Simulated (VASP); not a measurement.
Write the native input for VASP 6.6.1 that does the following.

```
Task                   : relaxation of cell and atoms
Functional             : PBE
Potentials or basis    : VASP PAW PBE potentials, release 64 (Mg, B)
Cutoff                 : 600 eV
k mesh                 : 12 × 12 × 8
Occupations            : gaussian, width 0.1 eV
Spin                   : no spin polarisation
Dipole correction      : no
Further INCAR settings : ALGO = Normal; EDIFF = 1e-07; IBRION = 2; EDIFFG = -0.01; NSW = 100; ISIF = 3
```

The structure of Mg2B3 lies in POSCAR:

```
Mg2B3
1.0
    3.8328776583      0.0000000000      0.0000000000
   -1.9164388291      3.3193694217      0.0000000000
    0.0000000000      0.0000000000      4.8978530443
Mg B
2 3
Direct
    0.3333333333      0.6666666667      0.1736156976
    0.6666666667      0.3333333333      0.8263843024
    0.0000000000      0.0000000000      0.0000000000
    0.3333333333      0.6666666667      0.6346160968
    0.6666666667      0.3333333333      0.3653839032
```

The cell was generated, and may not be a known phase.

The input as run:

INCAR

```
SYSTEM = Mg2B3
PREC = Accurate
ENCUT = 600
EDIFF = 1E-7
ISMEAR = 0
SIGMA = 0.1
LREAL = .False.
LASPH = .True.
NELM = 80
ALGO = Normal
ISIF = 3
LWAVE = .False.
LCHARG = .False.
GGA = PE
IBRION = 2
NSW = 100
EDIFFG = -0.01
```

KPOINTS

```
regular mesh
0
Gamma
  12 12 8
  0 0 0
```

Potentials or basis: VASP PAW PBE potentials, release 64 (Mg, B).

Launch:

```console
$ cat potpaw_PBE.64/Mg/POTCAR potpaw_PBE.64/B/POTCAR > POTCAR
$ mpirun -np 1 vasp_std > vasp.out
```

It gave:

```
Relaxed volume                        : 12.09 Å³/atom
Relaxed cell                          : a = 3.024 Å, b = 3.024 Å, c = 7.635 Å, α = 90.00°, β = 90.00°, γ = 120.00°
Space group after relaxing (to 0.1 Å) : P-3m1 (No. 164)
Pressure after relaxing               : 0.1 GPa
Largest force after relaxing          : 0.004 eV/Å
Band gap on the k mesh                : zero (an odd number of electrons rules out a gap without spin polarisation)
```

Caveat: a cell axis changed by over 15 % at a fixed basis, so the end point is rough; an odd number of electrons without spin polarisation forces a metal; a magnetic or distorted state may lie lower.

Wall time 18 min on 1 thread of AMD EPYC 9R45 96-Core Processor (Zen 5) (shared host), peak memory 0.26 GiB.
